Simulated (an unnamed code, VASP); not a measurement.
# Re in VASP and in the unnamed code

The input INCAR:

```
PREC = Accurate ; ENCUT = 520
EDIFF = 1E-8 ; ISMEAR = -1
SIGMA = 0.05 ; LREAL = F
LASPH = T ; NELM = 80
ALGO = Normal ; ISIF = 2
LWAVE = F ; LCHARG = F
GGA = PS ; LEFG = T
NBANDS = 18
```

KPOINTS

```
Automatic mesh
0
Gamma
  15 15 15
```

POSCAR

```
Re
1.0
    1.3562446894      0.7830282365      6.6986080885
   -1.3562446894      0.7830282365      6.6986080885
    0.0000000000     -1.5660564730      6.6986080885
Re
3
Direct
    0.0000000000      0.0000000000      0.0000000000
    0.2221738800      0.2221738800      0.2221738800
    0.7778261200      0.7778261200      0.7778261200
```

Input for the unnamed code:

```yaml
crystal:
  lattice:
    - [1.3562446894, 0.7830282365, 6.6986080885]
    - [-1.3562446894, 0.7830282365, 6.6986080885]
    - [0.0, -1.566056473, 6.6986080885]
  atoms:
    - { symbol: Re, position: [0.0, 0.0, 0.0] }
    - { symbol: Re, position: [0.22217388, 0.22217388, 0.22217388] }
    - { symbol: Re, position: [0.77782612, 0.77782612, 0.77782612] }
kpoints:
  mp_grid: { grid: [15, 15, 15] }
scf:
  occupations: { method: fermi_dirac, width: 0.05 }
hamiltonian:
  xc: pbesol
  pseudopotentials: { kind: all_electron, datasets: crystal }
output:
  forces: true
  stress: true
  eigenvalues: true
  efg: { contact_densities: true }
```

Change from the starting cell: equal xx and yy strain of -2 %, crystal datasets.

Alike in both runs: task electric field gradients; functional PBEsol; k mesh 15 × 15 × 15; occupations fermi-dirac, width 0.05 eV; no spin polarisation.

```csv
,VASP,unnamed code
version,VASP 6.6.1,unnamed code
potentials or method,"VASP PAW PBE potentials, release 64 (Re), cutoff 520 eV","all-electron PAW with datasets made for the crystal, scalar-relativistic"
```

```csv
,VASP,unnamed code,unnamed code less VASP
pressure (GPa),9.9,9.7,-0.20
"traceless stress, the component that is largest in VASP (GPa)",-7.22,-7.20,+0.012
rms of the force components (eV/Å),0.045,0.045,+0.0001
size of Vzz on the site where it differs most (V/Å²),39.2,48.1,+8.92
```

VASP's potentials were made for PBE, not for PBEsol. Atom by atom the forces differ by 0.000 eV/Å (rms over components). The unnamed code ran all-electron here, and VASP with PAW potentials.

Spin-orbit coupling is off throughout.

Run times:

|  | VASP | unnamed code |
| --- | --- | --- |
| wall time | not given | 208 s |
| run on | 1 core | 1 thread |
| processor | Intel Xeon 6975P-C (Granite Rapids) | Arm Neoverse V2 |
| launch command | `mpirun -np 1 vasp_std > vasp.out` | `dft run input.yaml --threads 1 --pin off --max-ram 6144MiB --backend cpu --events-out ev --progress --plain --runs-dir out` |

Each time is that of a single run on a shared host, so it is rough. A run may also have computed things that aren't shown. The unnamed code was a development build.
